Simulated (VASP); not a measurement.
Te2Mo: single point with PBE+D3(BJ)

Te2Mo, a slab with vacuum:

```
Mo Te
1.0
     3.30700    0.00000    0.00000
    -1.65350    2.86395    0.00000
     0.00000    0.00000   32.00000
Mo Te
1 2
Cartesian
  0.0000 0.0000 16.0000
  0.0000 1.9093 17.8290
  1.6535 0.9546 14.1710
```

- Program: VASP 6.6.1
- Task: single point
- Functional: PBE
- Dispersion: D3(BJ)
- Potentials or basis: VASP PAW PBE potentials, release 64 (Mo_sv, Te)
- Cutoff: 400 eV
- k mesh: 15 × 15 × 1
- Occupations: gaussian, width 0.1 eV
- Spin: no spin polarisation

* Largest force: 1.598 eV/Å
* Band gap on the k mesh: zero (filled and empty bands overlap)
* Dispersion energy per atom: -0.449 eV

Forces on the atoms (eV/Å):
```
Mo   0.000  0.000  0.000
Te   0.000  0.000  1.598
Te   0.000  0.000 -1.598
```

Levels at points of the mesh, in eV from the Fermi level:
```
           k point  band 10  band 11  band 12  band 13  band 14  band 15  band 16  band 17
(0.00, 0.00, 0.00)    -2.51    -1.80    -0.78    -0.78     2.27     2.27     3.43     3.59
```

Run time: 4.4 min on 1 thread of Intel Xeon 8481C, with other jobs on the host, peak memory 0.39 GiB.

Caveat: spin-orbit coupling is left out, which moves the levels of the heavy elements.
